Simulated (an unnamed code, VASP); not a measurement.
# Two plane-wave programs on Cs3KSb

INCAR

```
PREC = Accurate
ENCUT = 600
EDIFF = 1E-6
ISMEAR = 0
SIGMA = 0.1
LREAL = F
LASPH = T
NELM = 80
ALGO = Normal
ISIF = 3
LWAVE = F
LCHARG = F
GGA = PE
IBRION = 2
NSW = 90
EDIFFG = -0.04
```

File KPOINTS:

```
Automatic mesh
0
Gamma
  4 4 4
```

The input POSCAR:

```
Cs3KSb
1.0
    5.7531363781      0.0000000000      0.0000000000
    0.0000000000      5.7531363781      0.0000000000
    0.0000000000      0.0000000000      5.7531363781
K Cs Sb
1 3 1
Direct
    0.0000000000      0.0000000000      0.0000000000
    0.0000000000      0.5000000000      0.5000000000
    0.5000000000      0.0000000000      0.5000000000
    0.5000000000      0.5000000000      0.0000000000
    0.5000000000      0.5000000000      0.5000000000
```

Input for the unnamed code:

```yaml
crystal:
  lattice:
    - [5.7531363781, 0.0, 0.0]
    - [0.0, 5.7531363781, 0.0]
    - [0.0, 0.0, 5.7531363781]
  atoms:
    - { symbol: K, position: [0.0, 0.0, 0.0] }
    - { symbol: Cs, position: [0.0, 0.5, 0.5] }
    - { symbol: Cs, position: [0.5, 0.0, 0.5] }
    - { symbol: Cs, position: [0.5, 0.5, 0.0] }
    - { symbol: Sb, position: [0.5, 0.5, 0.5] }
basis:
  ecutwfc: 420
kpoints:
  mp_grid: { grid: [4, 4, 4] }
hamiltonian:
  xc: pbe
scf:
  occupations: { method: gaussian, width: 0.1 }
  lower_state_search: "off"
output:
  forces: true
  stress: true
  eigenvalues: true
relax:
  adjacent_minimum: "off"
  f_tol: 0.04
  max_steps: 70
  cell: { stress_tol: 0.4 }
```

Alike in both runs: task relaxation of cell and atoms; functional PBE; k mesh 4 × 4 × 4; occupations gaussian, width 0.1 eV; no spin polarisation.

|  | VASP | unnamed code |
| --- | --- | --- |
| version | VASP 6.6.1 | unnamed code |
| potentials or method | VASP PAW PBE potentials, release 64 (K_sv, Cs_sv, Sb), cutoff 600 eV | scalar-relativistic, plane waves, PAW |
| valence electrons in the cell | 41 | 51 |

The unnamed code gave:

```
gap on the k mesh at the Fermi level, each at its own relaxed structure (eV) : none
relaxed volume (Å³/atom)                                                     : 84.37
relaxed length of the cell vector where the two differ most in proportion (Å)              : 7.500
```

Problem. Which values does VASP return?

Solution. gap on the k mesh at the Fermi level, each at its own relaxed structure (eV): none; relaxed volume (Å³/atom): 87.33; relaxed length of the cell vector where the two differ most in proportion (Å): 7.587.

A gap of «none» marks a metal or a gap that the smearing closes. VASP's potentials hold 41 valence electrons a cell and the unnamed code's 51, so a difference there can come from the potentials and not from the codes.

Spin-orbit coupling is off throughout. Noted on VASP's run: the volume moved by over 15 %.

Run times:

|  | unnamed code | VASP |
| --- | --- | --- |
| wall time | 65 s | not given |
| run on | 1 thread | 1 core |
| processor | Arm Neoverse V1 | Intel Xeon 6975P-C (Granite Rapids) |
| launch command | `dft run input.yaml --threads 1 --pin off --max-ram 2560MiB --backend cpu --events-out ev --progress --plain --runs-dir out` | `mpirun -np 1 vasp_std > vasp.out` |

Each time is that of a single run on a shared host, so it is rough. The unnamed code's time covers its whole relaxation, of 10 steps. The unnamed code was a development build.
